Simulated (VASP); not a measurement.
Here is a VASP 6.6.1 calculation.

File INCAR:

```
SYSTEM = Cd3Te5
PREC = Accurate
ENCUT = 500
EDIFF = 1E-6
ISMEAR = 0
SIGMA = 0.2
LREAL = .FALSE.
LASPH = .TRUE.
NELM = 120
ALGO = Normal
ISIF = 2
LWAVE = .FALSE.
LCHARG = .FALSE.
GGA = PE
NBANDS = 43
GGA_COMPAT = .FALSE.
```

Contents of KPOINTS:

```
Automatic mesh
0
G
  3 3 3
  0 0 0
```

POSCAR

```
Cd3Te5
1.0
    8.2495109970      0.0000000000      0.0000000000
   -4.1247554985      7.1442860922      0.0000000000
    0.0000000000      0.0000000000      4.4154155733
Cd Te
3 5
Direct
    0.0000000000      0.4997512520      0.0000000000
    0.5002487480      0.5002487480      0.0000000000
    0.4997512520      0.0000000000      0.0000000000
    0.6666666667      0.3333333333      0.5000000000
    0.3333333333      0.6666666667      0.5000000000
    0.0000000000      0.1998591701      0.5000000000
    0.1998591701      0.0000000000      0.5000000000
    0.8001408299      0.8001408299      0.5000000000
```

Potentials or basis: VASP PAW PBE potentials, release 64 (Cd, Te).

Command:

```console
$ cat potpaw_PBE.64/Cd/POTCAR potpaw_PBE.64/Te/POTCAR > POTCAR
$ mpirun -np 1 vasp_std > vasp.out
```

Problem. What does it give for the largest force?

Solution. 0.080 eV/Å.

Problem. Predict the pressure.

Solution. 0.1 GPa.

Stress tensor (GPa, compression positive):
```
0.06 0.00 0.00
0.00 0.06 0.00
0.00 0.00 0.19
```

Caveat: the k points lie up to 0.47 Å⁻¹ apart, too coarse for converged energies and pressures of a metal.

Run time: the PBE single point behind this (8 atoms in its input) needed 51 s on one MPI rank of Intel Xeon 8481C. The host was shared with other jobs.
